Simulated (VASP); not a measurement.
# Si7Mo (P-6m2) in VASP: a series of runs

Si7Mo is run at these levels: PBE, r2SCAN; tasks: single point.

Program: VASP 6.6.1. These are calculated values, not measurements. Logs are shortened: lines on timing, memory, paths and dates and some standing lists are left out, and cuts for length are marked.

## 1. The cell of the first run

It takes space group P-6m2 (No. 187, hexagonal). The conventional cell has a = 3.671 Å, b = 3.671 Å, c = 10.990 Å, α = 90.00°, β = 90.00°, γ = 120.00°. Si (site symmetry 3m) has 6 Si at 2.49 to 2.55 Å and 1 Mo at 2.69 Å within 3.3 Å. Si (site symmetry 3m) has 4 Si at 2.49 to 2.76 Å and 3 Mo at 2.53 Å within 3.3 Å. Within 3.3 Å of Si (site symmetry -6m2) lie 6 Si at 2.53 Å. Within 3.3 Å of Si (site symmetry 3m) lie 7 Si at 2.53 to 2.77 Å. Within 3.3 Å of Mo (site symmetry -6m2) lie 8 Si at 2.53 to 2.69 Å.

## 2. Single point, PBE

INCAR reads:

```
SYSTEM = Si7Mo
ALGO = Normal
EDIFF = 1E-6
ENCUT = 500
GGA = PE
GGA_COMPAT = .False.
ISIF = 2
ISMEAR = 0
LASPH = .True.
LCHARG = .False.
LREAL = .False.
LWAVE = .False.
NBANDS = 31
NELM = 120
PREC = Accurate
SIGMA = 0.2
```

KPOINTS reads:

```
k-points
0
Gamma
  6 6 2
  0 0 0
```

POSCAR reads:

```
Si7Mo
1.0
    3.6710911401      0.0000000000      0.0000000000
   -1.8355455700      3.1792581870      0.0000000000
    0.0000000000      0.0000000000     10.9897563742
Si Mo
7 1
Direct
    0.3333333333      0.6666666667      0.2553425407
    0.3333333333      0.6666666667      0.7446574593
    0.6666666667      0.3333333333      0.6257660388
    0.6666666667      0.3333333333      0.3742339612
    0.6666666667      0.3333333333      0.0000000000
    0.0000000000      0.0000000000      0.1258061324
    0.0000000000      1.0000000000      0.8741938676
    0.3333333333      0.6666666667      0.5000000000
```

Potentials or basis: VASP PAW PBE potentials, release 64 (Si, Mo_sv).

Launch:

```
$ cat potpaw_PBE.64/Si/POTCAR potpaw_PBE.64/Mo_sv/POTCAR > POTCAR
$ mpirun -np 1 vasp_std > vasp.out
```

OUTCAR:

```text
SYSTEM = Si7Mo
   EDIFF = 1E-6
   ENCUT = 500
   GGA = PE
   ISIF = 2
   ISMEAR = 0
   LASPH = .True.
   LREAL = .False.
   NELM = 120
   PREC = Accurate

 ion  position               nearest neighbor table
   1  0.333  0.667  0.255-   4 2.49   4 2.49   4 2.49   6 2.55   6 2.55   6 2.55   8 2.69
   2  0.333  0.667  0.745-   3 2.49   3 2.49   3 2.49   7 2.55   7 2.55   7 2.55   8 2.69
   3  0.667  0.333  0.626-   2 2.49   2 2.49   2 2.49   8 2.53   8 2.53   8 2.53   4 2.76
   4  0.667  0.333  0.374-   1 2.49   1 2.49   1 2.49   8 2.53   8 2.53   8 2.53   3 2.76
   5  0.667  0.333  0.000-   6 2.53   7 2.53   6 2.53   7 2.53   6 2.53   7 2.53
   6  0.000  0.000  0.126-   5 2.53   5 2.53   5 2.53   1 2.55   1 2.55   1 2.55   7 2.77
   7  0.000  0.000  0.874-   5 2.53   5 2.53   5 2.53   2 2.55   2 2.55   2 2.55   6 2.77
   8  0.333  0.667  0.500-   3 2.53   4 2.53   3 2.53   4 2.53   3 2.53   4 2.53   1 2.69   2 2.69

  LATTYP: Found a hexagonal cell.
 ALAT       =     3.6710911401
 C/A-ratio  =     2.9935939901

  Lattice vectors:

 A1 = (   3.6710911401,   0.0000000000,   0.0000000000)
 A2 = (  -1.8355455700,   3.1792581870,   0.0000000000)
 A3 = (   0.0000000000,   0.0000000000,  10.9897563742)

Analysis of symmetry for initial positions (statically):
=====================================================================
 Subroutine PRICEL returns:
 Original cell was already a primitive cell.

 Routine SETGRP: Setting up the symmetry group for a
 hexagonal supercell.

 Subroutine GETGRP returns: Found 12 space group operations
 (whereof 12 operations were pure point group operations)
 out of a pool of 24 trial point group operations.

The static configuration has the point symmetry D_3h.

Analysis of symmetry for dynamics (positions and initial velocities):
=====================================================================
 Subroutine PRICEL returns:
 Original cell was already a primitive cell.

 Routine SETGRP: Setting up the symmetry group for a
 hexagonal supercell.

 Subroutine GETGRP returns: Found 12 space group operations
 (whereof 12 operations were pure point group operations)
 out of a pool of 24 trial point group operations.

The dynamic configuration has the point symmetry D_3h.

 Subroutine INISYM returns: Found 12 space group operations
 (whereof 12 operations are pure point group operations),
 and found     1 'primitive' translations

----------------------------------------------------------------------------------------

                                     Primitive cell

  volume of cell :     128.2653

  direct lattice vectors                    reciprocal lattice vectors
     3.671091140  0.000000000  0.000000000     0.272398576  0.157269391  0.000000000
    -1.835545570  3.179258187  0.000000000     0.000000000  0.314538783  0.000000000
     0.000000000  0.000000000 10.989756374     0.000000000  0.000000000  0.090993828

  length of vectors
     3.671091140  3.671091140 10.989756374     0.314538783  0.314538783  0.090993828

  position of ions in fractional coordinates (direct lattice)
     0.333333333  0.666666667  0.255342541
     0.333333333  0.666666667  0.744657459
     0.666666667  0.333333333  0.625766039
     0.666666667  0.333333333  0.374233961
     0.666666667  0.333333333  0.000000000
     0.000000000  0.000000000  0.125806132
     0.000000000  0.000000000  0.874193868
     0.333333333  0.666666667  0.500000000

  ion indices of the primitive-cell ions
   primitive index   ion index
                 1           1
                 2           2
                 3           3
                 4           4
                 5           5
                 6           6
                 7           7
                 8           8

----------------------------------------------------------------------------------------

 KPOINTS: k-points

Automatic generation of k-mesh.
 Grid dimensions read from file:
 generate k-points for:    6    6    2

 Generating k-lattice:

  Cartesian coordinates                     Fractional coordinates (reciprocal lattice)
     0.045399763  0.026211565  0.000000000     0.166666667  0.000000000  0.000000000
     0.000000000  0.052423130  0.000000000     0.000000000  0.166666667  0.000000000
     0.000000000  0.000000000  0.045496914     0.000000000  0.000000000  0.500000000

  Length of vectors
     0.052423130  0.052423130  0.045496914

  Shift w.r.t. Gamma in fractional coordinates (k-lattice)
     0.000000000  0.000000000  0.000000000

 Subroutine IBZKPT returns following result:
 ===========================================

 Found     14 irreducible k-points:

 Following reciprocal coordinates:
            Coordinates               Weight
  0.000000  0.000000  0.000000      1.000000
  0.166667 -0.000000  0.000000      6.000000
  0.333333  0.000000  0.000000      6.000000
  0.500000  0.000000  0.000000      3.000000
  0.166667  0.166667  0.000000      6.000000
  0.333333  0.166667  0.000000     12.000000
  0.333333  0.333333  0.000000      2.000000
  0.000000  0.000000  0.500000      1.000000
  0.166667 -0.000000  0.500000      6.000000
  0.333333  0.000000  0.500000      6.000000
  0.500000  0.000000  0.500000      3.000000
  0.166667  0.166667  0.500000      6.000000
  0.333333  0.166667  0.500000     12.000000
  0.333333  0.333333  0.500000      2.000000
   k-points           NKPTS =     14   k-points in BZ     NKDIM =     14   number of bands    NBANDS=     31
   number of dos      NEDOS =    301   number of ions     NIONS =      8
   total plane-waves  NPLWV =  62720
   dimension x,y,z NGX =    28 NGY =   28 NGZ =   80
   dimension x,y,z NGXF=    56 NGYF=   56 NGZF=  160
   ions per type =               7   1
   NGX,Y,Z   is equivalent  to a cutoff of  12.68, 12.68, 12.10 a.u.
   NGXF,Y,Z  is equivalent  to a cutoff of  25.36, 25.36, 24.20 a.u.
 SYSTEM =  Si7Mo
   PREC   = accura    normal or accurate (medium, high low for compatibility)
   ISTART =      0    job   : 0-new  1-cont  2-samecut
   ICHARG =      2    charge: 1-file 2-atom 10-const
   ISPIN  =      1    spin polarized calculation?
   LNONCOLLINEAR =      F non collinear calculations
   LSORBIT =      F    spin-orbit coupling
   LASPH  =      T    aspherical Exc in radial PAW
   ENCUT  =  500.0 eV  36.75 Ry    6.06 a.u.   6.69  6.69 20.04*2*pi/ulx,y,z
   NELM   =    120;   NELMIN=  2; NELMDL= -5     # of ELM steps
   EDIFF  = 0.1E-05   stopping-criterion for ELM
   LREAL  =      F    real-space projection
   EDIFFG = 0.1E-04   stopping-criterion for IOM
   NSW    =      0    number of steps for IOM
   IBRION =     -1    ionic relax: 0-MD 1-quasi-New 2-CG
   NFREE  =      0    steps in history (QN), initial steepest desc. (CG)
   ISIF   =      2    stress and relaxation
   ISYM   =      2    0-nonsym 1-usesym 2-fastsym
   POTIM  = 0.5000    time-step for ionic-motion
   TEBEG  =    0.0;   TEEND  =   0.0 temperature during run
   PSTRESS=    0.0 pullay stress
   NELECT =      42.0000    total number of electrons
   NUPDOWN=      -1.0000    fix difference up-down
   EMIN   =  10.00;   EMAX   =-10.00  energy-range for DOS
   EFERMI =   0.00;   METHOD = LEGACY
   ISMEAR =     0;   SIGMA  =   0.20  broadening in eV -4-tet -1-fermi 0-gaus
   EFERMI_NEDOS =   21; number of points for ismear=-14 and -15
   IALGO  =     38    algorithm
   IMIX   =      4    mixing-type and parameters
     AMIX     =   0.40;   BMIX     =  1.00
     AMIX_MAG =   1.60;   BMIX_MAG =  1.00
  volume/ion in A,a.u.               =      16.03       108.20
  Fermi-wavevector in a.u.,A,eV,Ry     =   1.128379  2.132327 17.323464  1.273239
  Thomas-Fermi vector in A             =   2.265069
   LORBIT       =      0    0 simple, 1 ext, 2 COOP (PROOUT), +10 PAW based schemes
   GGA     = PE    functional components
   LHFCALC =     F    Hartree Fock is set to
   AEXX    =    0.0000 exact exchange contribution
   IVDW    =     0    specifies the selected vdW correction
   LEPSILON=     F    determine dielectric tensor
   LRPA    =     F    only Hartree local field effects (RPA)
 non-spin polarized calculation
 Gauss-broadening in eV      SIGMA  =   0.20
  energy-cutoff  :      500.00
  volume of cell :      128.27
 maximum number of plane-waves:      3293
 NGX is ok and might be reduce to    28

 number of electron      41.9999997 magnetization

 Free energy of the ion-electron system (eV)
  ---------------------------------------------------
  ext. energy  EPLUGINS =         0.00000000
  ---------------------------------------------------
  free energy    TOTEN  =       -47.35941230 eV

  energy without entropy =      -47.32218172  energy(sigma->0) =      -47.34079701

 E-fermi :   8.8642     XC(G=0): -10.9199

 val. band max:        8.6816653860   @ k =   0.5000   0.0000   0.5000
 cond. band min:       8.8774556207   @ k =   0.3333   0.3333   0.0000
 fundamental gap:      0.1957902347
 Fermi energy:         8.8641567866

 k-point     1 :       0.0000    0.0000    0.0000
  band No.  band energies     occupation
      1     -51.9338      2.00000
      2     -26.1391      2.00000
      3     -26.0457      2.00000
      4     -26.0457      2.00000
      5      -4.2505      2.00000
      6      -3.1890      2.00000
[... 23 lines left out ...]
     30      12.5857      0.00000
     31      13.2332      0.00000

 k-point     2 :       0.1667   -0.0000    0.0000
  band No.  band energies     occupation
      1     -51.9324      2.00000
      2     -26.1356      2.00000
      3     -26.0681      2.00000
      4     -26.0511      2.00000
      5      -3.8665      2.00000
      6      -2.8202      2.00000
[... 23 lines left out ...]
     30      13.2964      0.00000
     31      13.5226      0.00000

 k-point     3 :       0.3333    0.0000    0.0000
  band No.  band energies     occupation
      1     -51.9297      2.00000
      2     -26.1288      2.00000
      3     -26.1126      2.00000
      4     -26.0619      2.00000
      5      -2.7384      2.00000
      6      -1.7307      2.00000
[... 363 lines left out ...]
     30      13.0228      0.00000
     31      14.0830      0.00000

 k-point    14 :       0.3333    0.3333    0.5000
  band No.  band energies     occupation
      1     -51.9276      2.00000
      2     -26.1236      2.00000
      3     -26.1145      2.00000
      4     -26.1013      2.00000
      5      -0.2789      2.00000
      6       0.1899      2.00000
[... 23 lines left out ...]
     30      14.8286      0.00000
     31      14.9990      0.00000

------------------------ aborting loop because EDIFF is reached ----------------------------------------

  FORCE on cell =-STRESS in cart. coord.  units (eV):
  Direction    XX          YY          ZZ          XY          YZ          ZX
  --------------------------------------------------------------------------------------
  -------------------------------------------------------------------------------------
  Total       -0.1744170     -0.1744170      0.5508726     -0.0000000      0.0000000      0.0000000
  in kB       -2.1786648     -2.1786648      6.8810187     -0.0000000      0.0000000      0.0000000
  external PRESSURE =       0.8412297 kB  Pullay stress =       0.0000000 kB

 VOLUME and BASIS-vectors are now :
 -----------------------------------------------------------------------------
  energy-cutoff  :      500.00
  volume of cell :      128.27
      direct lattice vectors                 reciprocal lattice vectors
     3.671091140  0.000000000  0.000000000     0.272398576  0.157269391  0.000000000
    -1.835545570  3.179258187  0.000000000     0.000000000  0.314538783  0.000000000
     0.000000000  0.000000000 10.989756374     0.000000000  0.000000000  0.090993828

 POSITION                                       TOTAL-FORCE (eV/Angst)
 -----------------------------------------------------------------------------------
     -0.00000      2.11951      2.80615        -0.000000     -0.000000     -0.113351
     -0.00000      2.11951      8.18360        -0.000000     -0.000000      0.113351
      1.83555      1.05975      6.87702        -0.000000      0.000000     -0.061198
      1.83555      1.05975      4.11274        -0.000000      0.000000      0.061198
      1.83555      1.05975      0.00000        -0.000000      0.000000      0.000000
      0.00000      0.00000      1.38258        -0.000000      0.000000      0.041484
      0.00000      0.00000      9.60718        -0.000000      0.000000     -0.041484
     -0.00000      2.11951      5.49488         0.000000      0.000000      0.000000
 -----------------------------------------------------------------------------------
    total drift:                                0.000000     -0.000000     -0.000000

  FREE ENERGIE OF THE ION-ELECTRON SYSTEM (eV)
  ---------------------------------------------------
  free  energy   TOTEN  =       -47.3594122962 eV

  energy  without entropy=      -47.3221817181  energy(sigma->0) =      -47.34079701
```

It took 62 s on 1 thread of Intel Xeon 8481C, shared host; peak memory 0.24 GiB.

What came out:

* Free energy: -47.3594 eV
* Pressure: 0.1 GPa
* Largest force: 0.113 eV/Å
* Band gap on the k mesh: zero (bands 21 and 22 overlap by 1.70 eV)

Forces in eV/Å, atoms in the order of the input:
```
Si   0.000  0.000 -0.113
Si   0.000  0.000  0.113
Si   0.000  0.000 -0.061
Si   0.000  0.000  0.061
Si   0.000  0.000  0.000
Si   0.000  0.000  0.041
Si   0.000  0.000 -0.041
Mo   0.000  0.000  0.000
```

Levels at points of the mesh, in eV from the Fermi level:
```tsv
k point	band 18	band 19	band 20	band 21	band 22	band 23	band 24	band 25
(0.00, 0.00, 0.00)	0.18	0.18	0.70	0.88	0.88	1.73	1.89	1.89
(0.50, 0.00, 0.00)	-1.57	-1.28	-1.23	-0.87	-0.65	0.38	1.07	1.50
(0.00, 0.00, 0.50)	0.12	0.12	1.00	1.05	1.05	1.68	1.68	1.76
(0.50, 0.00, 0.50)	-2.47	-1.57	-0.67	-0.24	-0.18	0.47	0.85	1.15
```

## 3. Single point, PBE

This run uses another cell than the first one, of 16.14 Å³/atom.

INCAR reads:

```
SYSTEM = Si7Mo
ALGO = Normal
EDIFF = 1E-6
ENCUT = 500
GGA = PE
GGA_COMPAT = .FALSE.
ISIF = 2
ISMEAR = 0
LASPH = .TRUE.
LCHARG = .TRUE.
LELF = .TRUE.
LREAL = .FALSE.
LVHAR = .TRUE.
LWAVE = .FALSE.
NBANDS = 31
NELM = 120
PREC = Accurate
SIGMA = 0.1
```

KPOINTS reads:

```
k-points
0
G
  6 6 2
  0 0 0
```

POSCAR reads:

```
Si7Mo
1.0
    3.9088249219      0.0000000000      0.0000000000
   -1.9544124609      3.3851416813      0.0000000000
    0.0000000000      0.0000000000      9.7580403058
Si Mo
7 1
Direct
    0.3333333333      0.6666666667      0.2358784014
    0.3333333333      0.6666666667      0.7641215986
    0.6666666667      0.3333333333      0.6224337373
    0.6666666667      0.3333333333      0.3775662627
    0.6666666667      0.3333333333      0.0000000000
    0.0000000000      0.0000000000      0.1284309185
    0.0000000000      0.0000000000      0.8715690815
    0.3333333333      0.6666666667      0.5000000000
```

Potentials or basis: VASP PAW PBE potentials, release 64 (Si, Mo_sv).

Launch:

```
$ cat potpaw_PBE.64/Si/POTCAR potpaw_PBE.64/Mo_sv/POTCAR > POTCAR
$ mpirun -np 1 vasp_std > vasp.out
```

Run time: 95 s. Hardware: 1 thread of Intel Xeon 8481C, shared host; peak memory 0.25 GiB.

Results (log left out):

```yaml
Free_energy: -46.8106 eV
Pressure: -0.1 GPa
Largest_force: 0.242 eV/Å
Band_gap_on_the_k_mesh: zero (bands 21 and 22 overlap by 0.81 eV)
```

Forces in eV/Å, atoms in the order of the input:
```
Si   0.000  0.000  0.098
Si   0.000  0.000 -0.098
Si   0.000  0.000 -0.057
Si   0.000  0.000  0.057
Si   0.000  0.000  0.000
Si   0.000  0.000 -0.242
Si   0.000  0.000  0.242
Mo   0.000  0.000  0.000
```

Stress tensor (GPa, compression positive):
```
-0.60  0.00  0.00
 0.00 -0.60  0.00
 0.00  0.00  0.83
```

Levels at points of the mesh, in eV from the Fermi level:
```
           k point  band 18  band 19  band 20  band 21  band 22  band 23  band 24  band 25
(0.00, 0.00, 0.00)    -0.98    -0.79    -0.40    -0.30    -0.30     0.60     1.42     1.42
(0.50, 0.00, 0.00)    -2.01    -1.53    -1.41    -1.24     0.06     0.26     0.51     1.74
(0.00, 0.00, 0.50)    -0.97    -0.78    -0.17    -0.17    -0.07     1.03     1.03     1.19
(0.50, 0.00, 0.50)    -2.24    -1.80    -0.97    -0.33    -0.12     0.41     1.06     1.19
```

## 4. Single point, PBE

This run uses another cell than the first one, of 14.68 Å³/atom.

INCAR reads:

```
PREC = Accurate
ENCUT = 500
EDIFF = 1E-6
ISMEAR = 0
SIGMA = 0.2
LREAL = False
LASPH = True
NELM = 120
ALGO = Normal
ISIF = 2
LWAVE = False
LCHARG = True
GGA = PE
LELF = True
LVHAR = True
NBANDS = 31
GGA_COMPAT = False
```

KPOINTS reads:

```
Automatic mesh
0
Gamma
  3 3 4
```

POSCAR reads:

```
Si7Mo
1.0
    5.1206889775     -0.0000000025      0.0000000000
   -2.5603444866      4.4346467406      0.0000000000
    0.0000000000      0.0000000000      5.1702291907
Si Mo
7 1
Direct
    0.4926632881      0.9853265762      0.0000000000
    0.4926632881      0.5073367119      0.0000000000
    0.0146734238      0.5073367119      0.0000000000
    0.3298393463      0.1649196731      0.5000000000
    0.8350803269      0.1649196731      0.5000000000
    0.8350803269      0.6701606537      0.5000000000
    0.3333333333      0.6666666667      0.5000000000
    0.0000000000      0.0000000000      0.0000000000
```

Launch:

```
$ cat potpaw_PBE.64/Si/POTCAR potpaw_PBE.64/Mo_sv/POTCAR > POTCAR
$ mpirun -np 1 vasp_std > vasp.out
```

Wall time 45 s (1 thread of Intel Xeon 8481C, shared host); peak memory 0.24 GiB.

The run converged. Its results:

| Quantity | Value |
| --- | --- |
| Free energy | -45.7199 eV |
| Pressure | 0.4 GPa |
| Largest force | 0.040 eV/Å |
| Band gap on the k mesh | zero (bands 21 and 22 overlap by 1.10 eV) |

Forces on the atoms (eV/Å):
```
Si   0.000  0.040  0.000
Si   0.035 -0.020  0.000
Si  -0.035 -0.020  0.000
Si  -0.010 -0.006  0.000
Si   0.010 -0.006  0.000
Si   0.000  0.011  0.000
Si   0.000  0.000  0.000
Mo   0.000  0.000  0.000
```

Stress tensor (GPa, compression positive):
```
 0.69  0.00  0.00
 0.00  0.69  0.00
 0.00  0.00 -0.08
```

Levels at points of the mesh, in eV from the Fermi level:
```
           k point  band 17  band 18  band 19  band 20  band 21  band 22  band 23  band 24  band 25  band 26
(0.00, 0.00, 0.00)    -2.90    -2.90    -2.15    -2.15    -0.99    -0.99    -0.66    -0.08     1.60     1.60
(0.00, 0.00, 0.50)    -4.23    -3.99    -1.77    -0.30    -0.30     0.02     0.78     0.78     0.84     3.42
```

Caveat: the k points lie up to 0.47 Å⁻¹ apart, too coarse for converged energies and pressures of a metal.

(Continued in part 2 of 2.)

The gap in the log of VASP goes by the Fermi energy; the results here count the filled bands.